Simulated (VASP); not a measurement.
Input of a VASP 6.6.1 run:

The input INCAR:

```
PREC = Accurate ; ENCUT = 520
EDIFF = 1E-7 ; ISMEAR = -1
SIGMA = 0.01 ; LREAL = Auto
LASPH = True ; NELM = 60
ALGO = Normal ; ISIF = 2
LWAVE = False ; LCHARG = False
GGA = PE ; IBRION = 2
NSW = 90 ; EDIFFG = -0.02
NELECT = 194.0
```

Contents of KPOINTS:

```
Automatic mesh
0
Gamma
  1 1 1
```

File POSCAR:

```
LiTi8O16
1.0
    0.0000000000     -7.5970067500      0.0000000000
    7.5970067500      0.0000000000      0.0000000000
   -1.8992516900      1.8992516900      4.8515712600
Ti O Li
8 16 1
Direct
    0.0000000000      0.0000000000      0.0000000000
    0.3750000000      0.1250000000      0.5000000000
    0.0000000000      0.5000000000      0.0000000000
    0.3750000000      0.6250000000      0.5000000000
    0.5000000000      0.0000000000      0.0000000000
    0.8750000000      0.1250000000      0.5000000000
    0.5000000000      0.5000000000      0.0000000000
    0.8750000000      0.6250000000      0.5000000000
    0.4782044900      0.2282044900      0.9128179700
    0.1032044900      0.1032044900      0.4128179700
    0.2717955100      0.0217955100      0.0871820300
    0.3967955100      0.3967955100      0.5871820300
    0.4782044900      0.7282044900      0.9128179700
    0.1032044900      0.6032044900      0.4128179700
    0.2717955100      0.5217955100      0.0871820300
    0.3967955100      0.8967955100      0.5871820300
    0.9782044900      0.2282044900      0.9128179700
    0.6032044900      0.1032044900      0.4128179700
    0.7717955100      0.0217955100      0.0871820300
    0.8967955100      0.3967955100      0.5871820300
    0.9782044900      0.7282044900      0.9128179700
    0.6032044900      0.6032044900      0.4128179700
    0.7717955100      0.5217955100      0.0871820300
    0.8967955100      0.8967955100      0.5871820300
    0.2047670000      0.2548600000      0.8190670000
```

Potentials or basis: VASP PAW PBE potentials, release 64 (Ti_sv, O, Li_sv).

The run is started by

```console
$ cat potpaw_PBE.64/Ti_sv/POTCAR potpaw_PBE.64/O/POTCAR potpaw_PBE.64/Li_sv/POTCAR > POTCAR
$ mpirun -np 1 vasp_gam > vasp.out
```

**Question.** Predict the energy gained by relaxing.

**Answer.** 42.4 meV/atom.

Step by step:
| step | energy change (eV) | largest force (eV/Å) | pressure (GPa) |
| --- | --- | --- | --- |
| 1 | 0.0000 | 2.4433 | -3.84 |
| 3 | -0.4117 | 0.7172 | -3.64 |
| 5 | -0.5397 | 0.6032 | -3.31 |
| 7 | -0.6646 | 0.5196 | -3.18 |
| 9 | -0.8043 | 0.5355 | -3.48 |
| 11 | -0.8900 | 0.4643 | -3.75 |
| 13 | -0.9507 | 0.3701 | -3.96 |
| 15 | -0.9794 | 0.3521 | -4.04 |
| 17 | -1.0031 | 0.1789 | -4.09 |
| 19 | -1.0146 | 0.1663 | -4.12 |
| 21 | -1.0242 | 0.2174 | -4.13 |
| 23 | -1.0333 | 0.1703 | -4.09 |
| 25 | -1.0400 | 0.1214 | -4.04 |
| 27 | -1.0464 | 0.1327 | -4.02 |
| 29 | -1.0507 | 0.0889 | -4.05 |
| 31 | -1.0533 | 0.0994 | -4.08 |
| 33 | -1.0554 | 0.0661 | -4.07 |
| 35 | -1.0568 | 0.0650 | -4.04 |
| 37 | -1.0582 | 0.0524 | -4.00 |
| 39 | -1.0593 | 0.0470 | -4.01 |
| 41 | -1.0600 | 0.0444 | -4.02 |
| 43 | -1.0604 | 0.0303 | -4.02 |
| 45 | -1.0607 | 0.0253 | -4.00 |
| 46 | -1.0608 | 0.0186 | -4.00 |

Caveat: the k points lie up to 1.28 Å⁻¹ apart, too coarse for converged energies, forces and pressures; the cell carries a net charge on a neutralising background, which shifts energy and pressure; the cell is charged against a uniform background, so pressure and absolute levels hang on convention; the cutoff is under 1.25 times the usual one of these potentials, so pressure, stress and relaxed cells hold a basis-set (Pulay) error.

Timing: the PBE relaxation behind this (25 atoms in its input) took 43 min of wall time on one MPI rank of Intel Xeon Platinum 8259CL (Skylake/Cascade Lake). The host was shared with other jobs, which can slow a run.
